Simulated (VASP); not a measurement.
Set up this calculation in VASP 6.6.1, as the native input.

```yaml
Task: single point
Functional: PBE-based screened hybrid with 40 % exact exchange
Potentials_or_basis: VASP PAW PBE potentials, release 64 (W_sv, S)
Cutoff: 450 eV
k_mesh: 4 × 4 × 4
Occupations: gaussian, width 0.01 eV
Spin: no spin polarisation
Dipole_correction: no
Grid_for_exact_exchange_PRECFOCK: Normal
Share_of_exact_exchange: 0.4
Second_try: timeout
Further_INCAR_settings: ALGO = Normal; EDIFF = 1e-06; NBANDS = 20
Screening_parameter: 0.1 1/Å
```

WS2:

```
W S
1.0
     1.58589    0.91561    6.23747
    -1.58589    0.91561    6.23747
     0.00000   -1.83122    6.23747
W S
1 2
Direct
  0.99999 0.99999 0.99999
  0.41680 0.41680 0.41680
  0.24988 0.24988 0.24988
```

The input as run:

POSCAR

```
WS2
1.0
    1.5858866948      0.9156121101      6.2374697496
   -1.5858866948      0.9156121101      6.2374697496
    0.0000000000     -1.8312242203      6.2374697496
W S
1 2
Direct
   -0.0000115685     -0.0000115685     -0.0000115685
    0.4167981689      0.4167981689      0.4167981689
    0.2498800663      0.2498800663      0.2498800663
```

INCAR.step1

```
SYSTEM = WS2
PREC     = Accurate       ! precision mode
ENCUT    = 450            ! plane-wave cutoff, eV
EDIFF    = 1E-5           ! SCF threshold, eV
ISMEAR   = 0              ! smearing method
SIGMA    = 0.01           ! smearing width, eV
LREAL    = .False.        ! projectors in reciprocal space
LASPH    = .True.         ! aspherical terms in the spheres
NELM     = 120            ! most SCF steps
ALGO     = Normal         ! electronic algorithm
ISIF     = 2              ! what is computed and relaxed
LWAVE    = .True.         ! write WAVECAR
GGA      = PE             ! functional
NBANDS   = 20             ! bands
GGA_COMPAT= .False.      
KPAR     = 8
```

INCAR.step2

```
SYSTEM = WS2
PREC     = Accurate       ! precision mode
ENCUT    = 450            ! plane-wave cutoff, eV
EDIFF    = 1E-6           ! SCF threshold, eV
ISMEAR   = 0              ! smearing method
SIGMA    = 0.01           ! smearing width, eV
LREAL    = .False.        ! projectors in reciprocal space
LASPH    = .True.         ! aspherical terms in the spheres
NELM     = 120            ! most SCF steps
ALGO     = Normal         ! electronic algorithm
ISIF     = 2              ! what is computed and relaxed
LWAVE    = .False.        ! write WAVECAR
LCHARG   = .True.         ! write CHGCAR
GGA      = PE             ! functional
LHFCALC  = .True.         ! exact exchange
AEXX     = 0.4            ! exact-exchange fraction
HFSCREEN = 0.1            ! screening, 1/A
PRECFOCK = Normal       
LVHAR    = .True.       
ISTART   = 1            
NBANDS   = 20             ! bands
GGA_COMPAT= .False.      
KPAR     = 8
```

KPOINTS

```
regular mesh
0
Gamma
  4 4 4
  0 0 0
```

Potentials or basis: VASP PAW PBE potentials, release 64 (W_sv, S).

Command:

```sh
$ cat potpaw_PBE.64/W_sv/POTCAR potpaw_PBE.64/S/POTCAR > POTCAR
$ cp INCAR.step1 INCAR
$ mpirun -np 8 vasp_std > vasp.out
$ cp INCAR.step2 INCAR
$ mpirun -np 8 vasp_std > vasp.out
```

It gave:

The pressure is -5.5 GPa. The largest force is 0.769 eV/Å. The band gap on the k mesh is 2.88 eV (least direct gap 3.98 eV).

Caveat: the k points lie up to 0.58 Å⁻¹ apart; the PAW data sets were made with another functional, which shifts forces and pressure a little; spin-orbit coupling is left out, which moves the levels of the heavy elements.

Run time: 11 min on 8 MPI ranks on Intel(R) Xeon(R) Platinum 8488C (Sapphire Rapids) (shared host), peak memory 0.43 GiB a rank.
